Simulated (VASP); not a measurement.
# Ga2Ge2Se3: single point with PBE

Crystal: Ga2Ge2Se3.

```
CELL_PARAMETERS angstrom
3.92147 0.00000 0.00000
-1.96073 3.39609 0.00000
0.00000 0.00000 13.68547
ATOMIC_POSITIONS crystal
Ga 0.33333 0.66667 0.40028
Ga 0.00000 0.00000 0.11282
Ge 0.00000 0.00000 0.73587
Ge 0.33333 0.66667 0.79200
Se 0.66667 0.33333 0.48072
Se 0.33333 0.66667 0.22653
Se 0.66667 0.33333 0.02179
```

- Program: VASP 6.6.1
- Task: single point
- Functional: PBE
- Potentials or basis: VASP PAW PBE potentials, release 64 (Ga_d, Ge_d, Se)
- Cutoff: 520 eV
- k mesh: 12 × 12 × 4
- Occupations: gaussian, width 0.1 eV
- Spin: no spin polarisation
- Dipole correction: no
- Further INCAR settings: ALGO = Normal; EDIFF = 1e-06; NBANDS = 45

The pressure is 0.1 GPa. The largest force is 0.023 eV/Å and the band gap on the k mesh is zero (bands 36 and 37 overlap by 0.04 eV).

Forces on the atoms (eV/Å):
```
Ga   0.000  0.000 -0.006
Ga   0.000  0.000  0.000
Ge   0.000  0.000  0.000
Ge   0.000  0.000  0.000
Se   0.000  0.000  0.023
Se   0.000  0.000 -0.006
Se   0.000  0.000 -0.011
```

Levels at points of the mesh, in eV from the Fermi level:
```csv
k point,band 34,band 35,band 36,band 37,band 38,band 39
"(0.00, 0.00, 0.00)",-1.25,-0.27,0.03,0.03,0.69,1.64
"(0.50, 0.00, 0.00)",-1.68,-1.21,-1.19,0.09,0.67,1.15
"(0.00, 0.00, 0.50)",-1.25,0.03,0.03,0.04,0.63,1.65
"(0.50, 0.00, 0.50)",-1.67,-1.27,-1.20,0.23,0.43,1.24
```

It took 4.5 min on 1 thread of AMD EPYC 9R45 96-Core Processor (Zen 5), on a shared host, peak memory 0.62 GiB.
